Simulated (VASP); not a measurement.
# SbP in VASP: further runs

The runs below take SbP through single point, with PBE+D3(BJ).

Everything below comes from runs of VASP 6.6.1. Logs are shortened: lines on timing, memory, paths and dates and some standing lists are left out, and cuts for length are marked.

### 1 The cell of the first run

The cell holds a slab with vacuum, 2 atoms: a = 3.696 Å, b = 3.696 Å, c = 20.385 Å, α = 90.00°, β = 90.00°, γ = 120.00°.

### 2 Single point, PBE+D3(BJ)

INCAR reads:

```
ALGO = Normal ; DIPOL = 0.5 0.5 0.256
EDIFF = 1E-6 ; ENCUT = 400
GGA = PE ; GGA_COMPAT = False
IDIPOL = 3 ; ISIF = 2
ISMEAR = 0 ; IVDW = 12
LASPH = True ; LCHARG = False
LDIPOL = True ; LREAL = False
LWAVE = False ; NBANDS = 12
NELM = 120 ; NELMDL = -8
PREC = Accurate ; SIGMA = 0.05
```

KPOINTS reads:

```
k-points
0
Gamma
  9 9 1
```

POSCAR reads:

```
SbP
1.0
    3.6961416614      0.0000000000      0.0000000000
   -1.8480708307      3.2009525747      0.0000000000
    0.0000000000      0.0000000000     20.3851464766
P Sb
1 1
Direct
    0.3333333333      0.6666666667      0.2915148657
    0.6666666667      0.3333333333      0.2207489657
```

Potentials or basis: VASP PAW PBE potentials, release 64 (P, Sb).

The run is started by

```console
$ cat potpaw_PBE.64/P/POTCAR potpaw_PBE.64/Sb/POTCAR > POTCAR
$ mpirun -np 1 vasp_std > vasp.out
```

OUTCAR:

```text
EDIFF = 1E-6
   ENCUT = 400
   GGA = PE
   ISIF = 2
   ISMEAR = 0
   IVDW = 12
   LASPH = True
   LREAL = False
   NELM = 120
   NELMDL = -8
   PREC = Accurate
 IVDW          = 12

 ion  position               nearest neighbor table
   1  0.333  0.667  0.292-   2 2.58   2 2.58   2 2.58
   2  0.667  0.333  0.221-   1 2.58   1 2.58   1 2.58

  LATTYP: Found a hexagonal cell.
 ALAT       =     3.6961416614
 C/A-ratio  =     5.5152503189

  Lattice vectors:

 A1 = (   3.6961416614,   0.0000000000,   0.0000000000)
 A2 = (  -1.8480708307,   3.2009525747,   0.0000000000)
 A3 = (   0.0000000000,   0.0000000000,  20.3851464766)

Analysis of symmetry for initial positions (statically):
=====================================================================
 Subroutine PRICEL returns:
 Original cell was already a primitive cell.

 Routine SETGRP: Setting up the symmetry group for a
 hexagonal supercell.

 Subroutine GETGRP returns: Found  6 space group operations
 (whereof  6 operations were pure point group operations)
 out of a pool of 24 trial point group operations.

The static configuration has the point symmetry C_3v.

Analysis of symmetry for dynamics (positions and initial velocities):
=====================================================================
 Subroutine PRICEL returns:
 Original cell was already a primitive cell.

 Routine SETGRP: Setting up the symmetry group for a
 hexagonal supercell.

 Subroutine GETGRP returns: Found  6 space group operations
 (whereof  6 operations were pure point group operations)
 out of a pool of 24 trial point group operations.

The dynamic configuration has the point symmetry C_3v.

 Subroutine INISYM returns: Found  6 space group operations
 (whereof  6 operations are pure point group operations),
 and found     1 'primitive' translations

----------------------------------------------------------------------------------------

                                     Primitive cell

  volume of cell :     241.1802

  direct lattice vectors                    reciprocal lattice vectors
     3.696141661  0.000000000  0.000000000     0.270552401  0.156203501  0.000000000
    -1.848070831  3.200952575  0.000000000     0.000000000  0.312407003  0.000000000
     0.000000000  0.000000000 20.385146477     0.000000000  0.000000000  0.049055326

  length of vectors
     3.696141661  3.696141661 20.385146477     0.312407003  0.312407003  0.049055326

  position of ions in fractional coordinates (direct lattice)
     0.333333333  0.666666667  0.291514866
     0.666666667  0.333333333  0.220748966

  ion indices of the primitive-cell ions
   primitive index   ion index
                 1           1
                 2           2

----------------------------------------------------------------------------------------

 KPOINTS: k-points

Automatic generation of k-mesh.
 Grid dimensions read from file:
 generate k-points for:    9    9    1

 Generating k-lattice:

  Cartesian coordinates                     Fractional coordinates (reciprocal lattice)
     0.030061378  0.017355945  0.000000000     0.111111111  0.000000000  0.000000000
     0.000000000  0.034711889  0.000000000     0.000000000  0.111111111  0.000000000
     0.000000000  0.000000000  0.049055326     0.000000000  0.000000000  1.000000000

  Length of vectors
     0.034711889  0.034711889  0.049055326

  Shift w.r.t. Gamma in fractional coordinates (k-lattice)
     0.000000000  0.000000000  0.000000000

 Subroutine IBZKPT returns following result:
 ===========================================

 Found     12 irreducible k-points:

 Following reciprocal coordinates:
            Coordinates               Weight
  0.000000  0.000000  0.000000      1.000000
  0.111111 -0.000000  0.000000      6.000000
  0.222222 -0.000000  0.000000      6.000000
  0.333333 -0.000000  0.000000      6.000000
  0.444444 -0.000000  0.000000      6.000000
  0.111111  0.111111  0.000000      6.000000
  0.222222  0.111111  0.000000     12.000000
  0.333333  0.111111  0.000000     12.000000
  0.444444  0.111111  0.000000      6.000000
  0.222222  0.222222  0.000000      6.000000
  0.333333  0.222222  0.000000     12.000000
  0.333333  0.333333  0.000000      2.000000
   k-points           NKPTS =     12   k-points in BZ     NKDIM =     12   number of bands    NBANDS=     12
   number of dos      NEDOS =    301   number of ions     NIONS =      2
   total plane-waves  NPLWV =  80640
   dimension x,y,z NGX =    24 NGY =   24 NGZ =  140
   dimension x,y,z NGXF=    48 NGYF=   48 NGZF=  280
   ions per type =               1   1
   NGX,Y,Z   is equivalent  to a cutoff of  10.79, 10.79, 11.42 a.u.
   NGXF,Y,Z  is equivalent  to a cutoff of  21.59, 21.59, 22.83 a.u.
 SYSTEM =  unknown system
   PREC   = accura    normal or accurate (medium, high low for compatibility)
   ISTART =      0    job   : 0-new  1-cont  2-samecut
   ICHARG =      2    charge: 1-file 2-atom 10-const
   ISPIN  =      1    spin polarized calculation?
   LNONCOLLINEAR =      F non collinear calculations
   LSORBIT =      F    spin-orbit coupling
   LASPH  =      T    aspherical Exc in radial PAW
   ENCUT  =  400.0 eV  29.40 Ry    5.42 a.u.   6.03  6.03 33.24*2*pi/ulx,y,z
   NELM   =    120;   NELMIN=  2; NELMDL= -8     # of ELM steps
   EDIFF  = 0.1E-05   stopping-criterion for ELM
   LREAL  =      F    real-space projection
   EDIFFG = 0.1E-04   stopping-criterion for IOM
   NSW    =      0    number of steps for IOM
   IBRION =     -1    ionic relax: 0-MD 1-quasi-New 2-CG
   NFREE  =      0    steps in history (QN), initial steepest desc. (CG)
   ISIF   =      2    stress and relaxation
   ISYM   =      2    0-nonsym 1-usesym 2-fastsym
   POTIM  = 0.5000    time-step for ionic-motion
   TEBEG  =    0.0;   TEEND  =   0.0 temperature during run
   PSTRESS=    0.0 pullay stress
   NELECT =      10.0000    total number of electrons
   NUPDOWN=      -1.0000    fix difference up-down
   EMIN   =  10.00;   EMAX   =-10.00  energy-range for DOS
   EFERMI =   0.00;   METHOD = LEGACY
   ISMEAR =     0;   SIGMA  =   0.05  broadening in eV -4-tet -1-fermi 0-gaus
   EFERMI_NEDOS =   21; number of points for ismear=-14 and -15
   IALGO  =     38    algorithm
   IMIX   =      4    mixing-type and parameters
     AMIX     =   0.40;   BMIX     =  1.00
     AMIX_MAG =   1.60;   BMIX_MAG =  1.00
  volume/ion in A,a.u.               =     120.59       813.78
  Fermi-wavevector in a.u.,A,eV,Ry     =   0.566623  1.070762  4.368310  0.321062
  Thomas-Fermi vector in A             =   1.605096
   LORBIT       =      0    0 simple, 1 ext, 2 COOP (PROOUT), +10 PAW based schemes
   GGA     = PE    functional components
   LHFCALC =     F    Hartree Fock is set to
   AEXX    =    0.0000 exact exchange contribution
   IVDW    =    12    specifies the selected vdW correction
   LEPSILON=     F    determine dielectric tensor
   LRPA    =     F    only Hartree local field effects (RPA)
 non-spin polarized calculation
 Gauss-broadening in eV      SIGMA  =   0.05
  energy-cutoff  :      400.00
  volume of cell :      241.18
 maximum number of plane-waves:      4440
   NGX = 13   NGY = 13   NGZ = 67

 number of electron      10.0000000 magnetization

 dipolmoment           0.000000      0.000000      0.050028 electrons x Angstroem

 Free energy of the ion-electron system (eV)
  ---------------------------------------------------
  ext. energy  EPLUGINS =         0.00000000
  ---------------------------------------------------
  free energy    TOTEN  =        -9.22832004 eV

  energy without entropy =       -9.22832004  energy(sigma->0) =       -9.22832004

 E-fermi :  -2.9112     XC(G=0):  -2.6292

 val. band max:       -3.1732145858   @ k =   0.0000   0.0000   0.0000
 cond. band min:      -1.5035340284   @ k =   0.3333  -0.0000   0.0000
 fundamental gap:      1.6696805573
 Fermi energy:        -2.9111521795

 k-point     1 :       0.0000    0.0000    0.0000
  band No.  band energies     occupation
      1     -15.5916      2.00000
      2      -9.4279      2.00000
      3      -3.6542      2.00000
      4      -3.1732      2.00000
      5      -3.1732      2.00000
      6      -0.7517      0.00000
      7       0.5420      0.00000
      8       0.5420      0.00000
      9       1.4892      0.00000
     10       2.2121      0.00000
     11       2.6746      0.00000
     12       3.3551      0.00000

 k-point     2 :       0.1111   -0.0000    0.0000
  band No.  band energies     occupation
      1     -15.4301      2.00000
      2      -9.3750      2.00000
      3      -4.3280      2.00000
      4      -3.5749      2.00000
      5      -3.4757      2.00000
      6      -0.3311      0.00000
      7       0.5653      0.00000
      8       0.8450      0.00000
      9       1.7192      0.00000
     10       2.3907      0.00000
     11       2.8290      0.00000
     12       3.5373      0.00000

 k-point     3 :       0.2222   -0.0000    0.0000
  band No.  band energies     occupation
      1     -14.9544      2.00000
      2      -9.3740      2.00000
      3      -5.8919      2.00000
      4      -4.0667      2.00000
      5      -3.4488      2.00000
      6      -1.1075      0.00000
      7       1.1255      0.00000
      8       1.2768      0.00000
      9       2.2076      0.00000
     10       2.8757      0.00000
     11       3.3171      0.00000
     12       3.9859      0.00000
[... 106 lines left out ...]
 k-point    11 :       0.3333    0.2222    0.0000
  band No.  band energies     occupation
      1     -12.9407      2.00000
      2     -11.1311      2.00000
      3      -6.9068      2.00000
      4      -5.5274      2.00000
      5      -4.3182      2.00000
      6      -0.9600      0.00000
      7       0.5773      0.00000
      8       1.4871      0.00000
      9       3.6375      0.00000
     10       4.7040      0.00000
     11       5.0116      0.00000
     12       5.5577      0.00000

 k-point    12 :       0.3333    0.3333    0.0000
  band No.  band energies     occupation
      1     -12.4242      2.00000
      2     -11.5746      2.00000
      3      -7.3209      2.00000
      4      -5.0815      2.00000
      5      -4.6752      2.00000
      6      -1.3359      0.00000
      7       0.8673      0.00000
      8       1.7451      0.00000
      9       4.4575      0.00000
     10       4.8517      0.00000
     11       5.3275      0.00000
     12       5.6999      0.00000

------------------------ aborting loop because EDIFF is reached ----------------------------------------

 vacuum level on the upper side and lower side of the slab       (xc-potential included)         0.177        -0.573

 Edisp (eV)   -0.44490

 E8    (eV) :    -0.2040

  FORCE on cell =-STRESS in cart. coord.  units (eV):
  Direction    XX          YY          ZZ          XY          YZ          ZX
  --------------------------------------------------------------------------------------
  -------------------------------------------------------------------------------------
  Total      -0.00059    -0.00059     0.06702     0.00000    -0.00000    -0.00000
  in kB      -0.00391    -0.00391     0.44522     0.00000    -0.00000    -0.00000
  external pressure =        0.15 kB  Pullay stress =        0.00 kB

 VOLUME and BASIS-vectors are now :
 -----------------------------------------------------------------------------
  energy-cutoff  :      400.00
  volume of cell :      241.18
      direct lattice vectors                 reciprocal lattice vectors
     3.696141661  0.000000000  0.000000000     0.270552401  0.156203501  0.000000000
    -1.848070831  3.200952575  0.000000000     0.000000000  0.312407003  0.000000000
     0.000000000  0.000000000 20.385146477     0.000000000  0.000000000  0.049055326

 POSITION                                       TOTAL-FORCE (eV/Angst)
 -----------------------------------------------------------------------------------
     -0.00000      2.13397      5.94257        -0.000000     -0.000000      0.049766
      1.84807      1.06698      4.50000         0.000000      0.000000     -0.049766
 -----------------------------------------------------------------------------------
    total drift:                                0.000000     -0.000000     -0.000186

  FREE ENERGIE OF THE ION-ELECTRON SYSTEM (eV)
  ---------------------------------------------------
  free  energy   TOTEN  =        -9.6732207683 eV

  energy  without entropy=       -9.6732207683  energy(sigma->0) =       -9.67322077

 vacuum level on the upper side and lower side of the slab         2.551         1.786
```

Wall time 19 s (1 thread of Intel Xeon 6975P-C (Granite Rapids), shared host); peak memory 0.26 GiB.

What came out:

- Free energy: -9.6732 eV
- Largest force: 0.050 eV/Å
- Band gap on the k mesh: 1.67 eV (least direct gap 2.21 eV)
- Dispersion energy per atom: -0.222 eV

Forces on the atoms (eV/Å):
```
P    0.000  0.000  0.050
Sb   0.000  0.000 -0.050
```

Caveat: spin-orbit coupling is left out, which moves the levels of the heavy elements.

### 3 Single point, PBE+D3(BJ)

INCAR reads:

```
SYSTEM = SbP
ALGO = Normal
DIPOL = 0.5 0.5 0.256
EDIFF = 1E-6
ENCUT = 400
GGA = PE
GGA_COMPAT = .False.
IDIPOL = 3
ISIF = 2
ISMEAR = 0
IVDW = 12
LASPH = .True.
LCHARG = .False.
LDIPOL = .True.
LREAL = .False.
LWAVE = .False.
NBANDS = 17
NELM = 120
NELMDL = -8
PREC = Accurate
SIGMA = 0.05
```

KPOINTS reads:

```
k-points
0
Gamma
  9 9 1
  0 0 0
```

POSCAR reads:

```
SbP
1.0
    3.6961359909      0.0000000000      0.0000000000
   -1.8480679954      3.2009476640      0.0000000000
    0.0000000000      0.0000000000     20.3851452595
P Sb
1 1
Direct
    0.3333333333      0.6666666667      0.2915148533
    0.6666666667      0.3333333333      0.2207489789
```

Potentials or basis: VASP PAW PBE potentials, release 64 (P, Sb_d_GW).

The run is started by

```console
$ cat potpaw_PBE.64/P/POTCAR potpaw_PBE.64/Sb_d_GW/POTCAR > POTCAR
$ mpirun -np 1 vasp_std > vasp.out
```

Wall time 48 s (1 thread of Intel Xeon Platinum 8259CL at 2.50GHz (Skylake/Cascade Lake), shared host); peak memory 0.29 GiB.

It converged, with:

- Free energy: -9.6951 eV
- Largest force: 0.025 eV/Å
- Band gap on the k mesh: 1.66 eV (least direct gap 2.23 eV)
- Dispersion energy per atom: -0.222 eV

Forces in eV/Å, atoms in the order of the input:
```
P    0.000  0.000 -0.025
Sb   0.000  0.000  0.025
```

Levels at points of the mesh, in eV from the valence-band top:
```
           k point  band 6  band 7  band 8  band 9  band 10  band 11  band 12  band 13  band 14  band 15
(0.00, 0.00, 0.00)  -12.42   -6.29   -0.51    0.00     0.00     2.43     3.70     3.70     4.61     5.33
```

Caveat: spin-orbit coupling is left out, which moves the levels of the heavy elements.
